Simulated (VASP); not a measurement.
# Al16GeN15 (a cell with a defect) in VASP: a series of runs, part 2 of 2

VASP 6.6.1. Earlier steps stand in the parts before.

### 4 Relaxation of the atoms, PBE, collinear spin

INCAR

```
PREC = Accurate ; ENCUT = 520
EDIFF = 1E-7 ; ISMEAR = 0
SIGMA = 0.01 ; LREAL = Auto
LASPH = True ; NELM = 150
ALGO = Normal ; ISIF = 2
LWAVE = False ; LCHARG = False
ISPIN = 2 ; MAGMOM = 0 0 0 0 0 0.01 0 0 0 0.01 0 0 0 0.03 0 0 0 0 0 0 0.09 0 0 0.01 0.09 0 0 0.01 0.04 0 0.01 0.18
LORBIT = 11 ; NUPDOWN = 1.0
GGA = PE ; IBRION = 2
NSW = 100 ; EDIFFG = -0.03
```

KPOINTS

```
Automatic mesh
0
Gamma
  1 1 1
  0.25 0.25 0.25
```

POSCAR

```
Al16GeN15
1.0
    6.2595139100      0.0000000600      0.0000000000
   -3.1297570100      5.4208980300      0.0000000000
    0.0000000000      0.0000000000     10.0348065900
Al N Ge
16 15 1
Direct
    0.3333333300      0.1666666700      0.2496176900
    0.1666666700      0.3333333300      0.4996176900
    0.3333333300      0.1666666700      0.7496176900
    0.1666666700      0.3333333300      0.9996176900
    0.3333333300      0.6666666700      0.2496176900
    0.1666666700      0.8333333300      0.4996176900
    0.3333333300      0.6666666700      0.7496176900
    0.1666666700      0.8333333300      0.9996176900
    0.8333333300      0.1666666700      0.2496176900
    0.6666666700      0.3333333300      0.4996176900
    0.8333333300      0.1666666700      0.7496176900
    0.6666666700      0.3333333300      0.9996176900
    0.8333333300      0.6666666700      0.2496176900
    0.6666666700      0.8333333300      0.4996176900
    0.8333333300      0.6666666700      0.7496176900
    0.6666666700      0.8333333300      0.9996176900
    0.3333333300      0.1666666700      0.4403823100
    0.1666666700      0.3333333300      0.1903823100
    0.3333333300      0.1666666700      0.9403823100
    0.1666666700      0.3333333300      0.6903823100
    0.3333333300      0.6666666700      0.4403823100
    0.1666666700      0.8333333300      0.1903823100
    0.3333333300      0.6666666700      0.9403823100
    0.1666666700      0.8333333300      0.6903823100
    0.8333333300      0.1666666700      0.4403823100
    0.6666666700      0.3333333300      0.1903823100
    0.8333333300      0.1666666700      0.9403823100
    0.6666666700      0.3333333300      0.6903823100
    0.6666666700      0.8333333300      0.1903823100
    0.8333333300      0.6666666700      0.9403823100
    0.6666666700      0.8333333300      0.6903823100
    0.8333333300      0.6666666700      0.4403823100
```

Command:

```bash
cat potpaw_PBE.64/Al/POTCAR potpaw_PBE.64/N/POTCAR potpaw_PBE.64/Ge_d/POTCAR > POTCAR
mpirun -np 2 vasp_std > vasp.out
```

Wall time 32 min (2 MPI ranks of Intel Xeon 6975P-C (Granite Rapids), shared host); peak memory 0.41 GiB.

Results (log left out):

* Free energy: -228.4068 eV
* Energy gained by relaxing: 186.1 meV/atom
* Ionic steps: 27
* Pressure after relaxing: 10.5 GPa
* Largest force after relaxing: 0.016 eV/Å
* Net moment: 1.00 μB per cell
* Site moments: Al -0.00, +0.00, +0.03 (each value once); N +0.06, -0.00, +0.00, +0.01 (each value once); Ge +0.31 μB
* Valence electrons inside the program's atomic spheres: Al 0.78, 0.79, 0.83, 0.81, 0.89, 0.85 (each value once); N 3.84, 3.88, 3.85, 3.86, 3.87, 3.82 (each value once); Ge 12.96

Forces on the atoms (eV/Å):
```
Al   0.003 -0.002  0.012
Al   0.000  0.000  0.001
Al  -0.002  0.001 -0.016
Al   0.000  0.000  0.010
Al   0.000  0.004  0.012
Al  -0.008 -0.005 -0.001
Al   0.000 -0.002 -0.016
Al   0.007  0.004  0.006
Al  -0.003 -0.002  0.012
Al   0.000  0.010 -0.001
Al   0.002  0.001 -0.016
Al   0.000 -0.008  0.006
Al   0.000  0.000 -0.007
Al   0.008 -0.005 -0.001
Al   0.000  0.000  0.007
Al  -0.007  0.004  0.006
N   -0.001  0.001  0.002
N    0.000  0.000  0.011
N   -0.001  0.001 -0.002
N    0.000  0.000 -0.003
N    0.000 -0.001  0.002
N    0.002  0.001  0.003
N    0.000 -0.002 -0.002
N   -0.008 -0.005 -0.005
N    0.001  0.001  0.002
N    0.000 -0.002  0.003
N    0.001  0.001 -0.002
N    0.000  0.010 -0.005
N   -0.002  0.001  0.003
N    0.000  0.000 -0.002
N    0.008 -0.005 -0.005
Ge   0.000  0.000 -0.011
```

Stress tensor (GPa, compression positive):
```
 8.18  0.00  0.00
 0.00  8.18  0.00
 0.00  0.00 15.18
```

Step by step:
| step | energy change (eV) | largest force (eV/Å) | pressure (GPa) |
| --- | --- | --- | --- |
| 1 | 0.0000 | 10.9297 | 15.10 |
| 2 | -1.6204 | 6.7426 | 13.22 |
| 3 | -4.9571 | 1.3995 | 11.69 |
| 4 | -4.9584 | 1.5291 | 11.71 |
| 5 | -5.3561 | 1.1422 | 11.46 |
| 6 | -5.3641 | 1.4233 | 11.46 |
| 7 | -5.5595 | 1.6471 | 11.14 |
| 8 | -5.6122 | 1.5893 | 10.90 |
| 9 | -5.6466 | 1.2582 | 10.96 |
| 10 | -5.7451 | 1.0743 | 10.86 |
| 11 | -5.7857 | 0.9908 | 10.77 |
| 12 | -5.8606 | 0.5527 | 10.72 |
| 13 | -5.8995 | 0.5793 | 10.70 |
| 14 | -5.9194 | 0.3906 | 10.69 |
| 15 | -5.9310 | 0.1435 | 10.68 |
| 16 | -5.9364 | 0.1650 | 10.65 |
| 17 | -5.9408 | 0.2529 | 10.60 |
| 18 | -5.9437 | 0.2101 | 10.59 |
| 19 | -5.9484 | 0.1321 | 10.55 |
| 20 | -5.9486 | 0.1306 | 10.54 |
| 21 | -5.9509 | 0.1034 | 10.54 |
| 22 | -5.9525 | 0.0665 | 10.53 |
| 23 | -5.9531 | 0.0482 | 10.52 |
| 24 | -5.9534 | 0.0612 | 10.52 |
| 25 | -5.9537 | 0.0427 | 10.51 |
| 26 | -5.9539 | 0.0327 | 10.51 |
| 27 | -5.9540 | 0.0163 | 10.51 |

Final structure:
```yaml
crystal:
  lattice:
    - [6.25951, 0.00000, 0.00000]
    - [-3.12976, 5.42090, 0.00000]
    - [0.00000, 0.00000, 10.03481]
  atoms:
    - { symbol: Al, position: [0.33561, 0.16439, 0.25012] }
    - { symbol: Al, position: [0.16667, 0.33333, 0.49921] }
    - { symbol: Al, position: [0.32987, 0.17013, 0.75640] }
    - { symbol: Al, position: [0.16667, 0.33333, 0.00716] }
    - { symbol: Al, position: [0.33561, 0.67122, 0.25012] }
    - { symbol: Al, position: [0.19993, 0.84997, 0.51744] }
    - { symbol: Al, position: [0.32987, 0.65973, 0.75640] }
    - { symbol: Al, position: [0.17487, 0.83743, 0.99251] }
    - { symbol: Al, position: [0.82878, 0.16439, 0.25012] }
    - { symbol: Al, position: [0.65003, 0.30007, 0.51744] }
    - { symbol: Al, position: [0.84027, 0.17013, 0.75640] }
    - { symbol: Al, position: [0.66257, 0.32513, 0.99251] }
    - { symbol: Al, position: [0.83333, 0.66667, 0.19897] }
    - { symbol: Al, position: [0.65003, 0.84997, 0.51744] }
    - { symbol: Al, position: [0.83333, 0.66667, 0.74748] }
    - { symbol: Al, position: [0.66257, 0.83743, 0.99251] }
    - { symbol: N, position: [0.33482, 0.16518, 0.44235] }
    - { symbol: N, position: [0.16667, 0.33333, 0.19571] }
    - { symbol: N, position: [0.32961, 0.17039, 0.94049] }
    - { symbol: N, position: [0.16667, 0.33333, 0.68938] }
    - { symbol: N, position: [0.33482, 0.66964, 0.44235] }
    - { symbol: N, position: [0.17982, 0.83991, 0.17758] }
    - { symbol: N, position: [0.32961, 0.65922, 0.94049] }
    - { symbol: N, position: [0.17514, 0.83757, 0.70297] }
    - { symbol: N, position: [0.83036, 0.16518, 0.44235] }
    - { symbol: N, position: [0.66009, 0.32018, 0.17758] }
    - { symbol: N, position: [0.84078, 0.17039, 0.94049] }
    - { symbol: N, position: [0.66243, 0.32486, 0.70297] }
    - { symbol: N, position: [0.66009, 0.83991, 0.17758] }
    - { symbol: N, position: [0.83333, 0.66667, 0.94192] }
    - { symbol: N, position: [0.66243, 0.83757, 0.70297] }
    - { symbol: Ge, position: [0.83333, 0.66667, 0.42061] }
```

Caveat: the k points lie up to 0.58 Å⁻¹ apart; the total moment is fixed, so each spin has its own Fermi level and the state may be an excited one.

### 5 Relaxation of the atoms, PBE, collinear spin

INCAR

```
PREC = Accurate
ENCUT = 520
EDIFF = 1E-6
ISMEAR = 0
SIGMA = 0.01
LREAL = Auto
LASPH = T
NELM = 150
ALGO = Normal
ISIF = 2
LWAVE = F
LCHARG = F
ISPIN = 2
MAGMOM = 0 0 0 0 0 0.01 0 0 0 0.01 0 0 0.01 0.04 0 0 0 0 0 0 0.09 0.09 0.01 0.03 0.09 0.08 0.01 0.04 0.09 0 0.04 0.37
LORBIT = 11
NUPDOWN = 2.0
GGA = PE
IBRION = 2
NSW = 100
EDIFFG = -0.03
NELECT = 136.0
```

KPOINTS is that of step 4.

POSCAR is that of step 4.

Command:

```bash
cat potpaw_PBE.64/Al/POTCAR potpaw_PBE.64/N/POTCAR potpaw_PBE.64/Ge_d/POTCAR > POTCAR
mpirun -np 2 vasp_std > vasp.out
```

Run time: 40 min. Hardware: 2 MPI ranks of Intel Xeon 6975P-C (Granite Rapids), shared host; peak memory 0.44 GiB.

Results (log left out):

```
Free energy                                           : -236.3873 eV
Energy gained by relaxing                             : 229.5 meV/atom
Ionic steps                                           : 21
Largest force after relaxing                          : 0.029 eV/Å
Net moment                                            : 2.00 μB per cell
Site moments                                          : Al -0.00, +0.00, +0.04, +0.01 (each value once); N +0.05, -0.00, +0.01, +0.08, +0.03 (each value once); Ge +0.60 μB
Valence electrons inside the program's atomic spheres : Al 0.78, 0.82, 0.80, 0.88, 0.83, 0.77 (each value once); N 3.84, 3.83, 3.87, 3.85, 3.81 (each value once); Ge 12.76
```

Forces in eV/Å, atoms in the order of the input:
```
Al  -0.004  0.002 -0.005
Al   0.000  0.000  0.001
Al   0.008 -0.005  0.015
Al   0.000  0.000 -0.001
Al   0.000 -0.005 -0.005
Al  -0.004 -0.002 -0.004
Al   0.000  0.010  0.015
Al   0.007  0.004  0.005
Al   0.004  0.002 -0.005
Al   0.000  0.005 -0.004
Al  -0.008 -0.005  0.015
Al   0.000 -0.008  0.005
Al   0.000  0.000  0.029
Al   0.004 -0.002 -0.004
Al   0.000  0.000  0.003
Al  -0.007  0.004  0.005
N    0.005 -0.003  0.011
N    0.000  0.000 -0.010
N    0.003 -0.002 -0.008
N    0.000  0.000  0.005
N    0.000  0.006  0.011
N   -0.005 -0.003 -0.005
N    0.000  0.004 -0.008
N    0.001  0.000 -0.006
N   -0.005 -0.003  0.011
N    0.000  0.006 -0.005
N   -0.003 -0.002 -0.008
N    0.000 -0.001 -0.006
N    0.005 -0.003 -0.005
N    0.000  0.000 -0.023
N   -0.001  0.000 -0.006
Ge   0.000  0.000 -0.009
```

Step by step:
```csv
step,energy change (eV),largest force (eV/Å),pressure (GPa)
1,0.0000,11.9358,9.92
2,-2.5584,7.6726,8.30
3,-6.3984,1.6991,6.18
4,-6.8373,1.1768,5.84
5,-6.8583,1.5297,5.82
6,-7.0472,0.8917,5.63
7,-7.0653,0.7963,5.58
8,-7.1964,0.3895,5.32
9,-7.2017,0.4365,5.26
10,-7.2702,0.3042,5.09
11,-7.2706,0.3394,5.08
12,-7.3135,0.3480,4.88
13,-7.3191,0.3506,4.77
14,-7.3379,0.1847,4.70
15,-7.3381,0.2004,4.71
16,-7.3416,0.0854,4.67
17,-7.3418,0.0698,4.68
18,-7.3434,0.0664,4.68
19,-7.3434,0.0660,4.68
20,-7.3439,0.0308,4.68
21,-7.3439,0.0290,4.68
```

Final structure:
```xyz
32
Lattice="6.2595 0.0000 0.0000 -3.1298 5.4209 0.0000 0.0000 0.0000 10.0348" Properties=species:S:1:pos:R:3 pbc="T T T"
Al    1.5730    0.8988    2.5337
Al    0.0000    1.8070    5.0282
Al    1.5298    0.9237    7.5754
Al    0.0000    1.8070    0.0726
Al    0.0000    3.6233    2.5337
Al   -1.4026    4.6111    5.1747
Al    0.0000    3.5735    7.5754
Al   -1.4947    4.5580    9.9706
Al    4.6865    0.8988    2.5337
Al    3.1298    1.6196    5.1747
Al    4.7297    0.9237    7.5754
Al    3.1298    1.7259    9.9706
Al    3.1298    3.6139    1.7780
Al    1.4026    4.6111    5.1747
Al    3.1298    3.6139    7.5762
Al    1.4947    4.5580    9.9706
N     1.5725    0.8991    4.4486
N     0.0000    1.8070    1.9651
N     1.5336    0.9216    9.4358
N     0.0000    1.8070    6.9248
N     0.0000    3.6227    4.4486
N    -1.5064    4.5512    1.8245
N     0.0000    3.5778    9.4358
N    -1.5505    4.5257    7.0368
N     4.6870    0.8991    4.4486
N     3.1298    1.7394    1.8245
N     4.7260    0.9216    9.4358
N     3.1298    1.7904    7.0368
N     1.5064    4.5512    1.8245
N     3.1298    3.6139    9.5555
N     1.5505    4.5257    7.0368
Ge    3.1298    3.6139    4.1269
```

Caveat: the k points lie up to 0.58 Å⁻¹ apart; the cell carries a net charge on a neutralising background, which shifts energy and pressure; the cell is charged against a uniform background, so pressure and absolute levels hang on convention; the total moment is fixed, so each spin has its own Fermi level and the state may be an excited one.
